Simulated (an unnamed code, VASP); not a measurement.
**MgZnO4 in VASP and in the unnamed code**

```
CELL_PARAMETERS angstrom
3.43512 0.00000 0.00000
0.00000 3.43512 0.00000
0.00000 0.00000 4.93016
ATOMIC_POSITIONS crystal
Mg 0.00000 0.00000 0.00000
Zn 0.50000 0.50000 0.50000
O 0.50000 0.00000 0.73387
O 0.00000 0.50000 0.26613
O 0.50000 0.00000 0.26613
O 0.00000 0.50000 0.73387
```

Change from the starting cell: species swapped into the NaYF4 type (P4/mmm, No. 123).

Alike in both runs: task relaxation of cell and atoms; functional PBE; k mesh 6 × 6 × 4; occupations gaussian, width 0.1 eV; collinear spin.

```csv
,VASP,unnamed code
version,VASP 6.6.1,unnamed code
potentials or method,"VASP PAW PBE potentials, release 64 (Mg, Zn, O)","scalar-relativistic, plane waves, PAW"
plane-wave cutoff (eV),600,420
valence electrons in the cell,38,46
```

VASP gave:

| Quantity | Value |
| --- | --- |
| gap on the k mesh at the Fermi level, each at its own relaxed structure (eV) | none |
| net moment per atom (μB) | 0.67 |
| size of the moment on the site where the two differ most (μB) | 0.86 |
| relaxed volume (Å³/atom) | 10.42 |
| relaxed length of the cell vector where the two differ most in proportion (Å) | 3.567 |

Task: What did the unnamed code give for the same quantities?

Result: gap on the k mesh at the Fermi level, each at its own relaxed structure (eV): none; net moment per atom (μB): 0.67; size of the moment on the site where the two differ most (μB): 0.94; relaxed volume (Å³/atom): 10.44; relaxed length of the cell vector where the two differ most in proportion (Å): 3.571.

Site moments also hang on the region over which each program counts them. A gap of «none» marks a metal or a gap that the smearing closes. VASP's potentials hold 38 valence electrons a cell and the unnamed code's 46, so a difference there can come from the potentials and not from the codes.

How long it took:

|  | VASP | unnamed code |
| --- | --- | --- |
| wall time | not given | 49 s |
| run on | 1 core | 1 thread |
| processor | AMD EPYC 9R45 (Zen 5) | Intel Xeon Platinum 8488C (Sapphire Rapids) |
| launch command | `mpirun -np 1 vasp_std > vasp.out` | `dft run input.yaml --threads 1 --pin off --max-ram 2560MiB --backend cpu --events-out ev --progress --plain --runs-dir out` |

Each time is that of a single run on a host shared with other jobs, which can slow it. The unnamed code's time covers its whole relaxation, of 7 steps. The unnamed code was a development build.
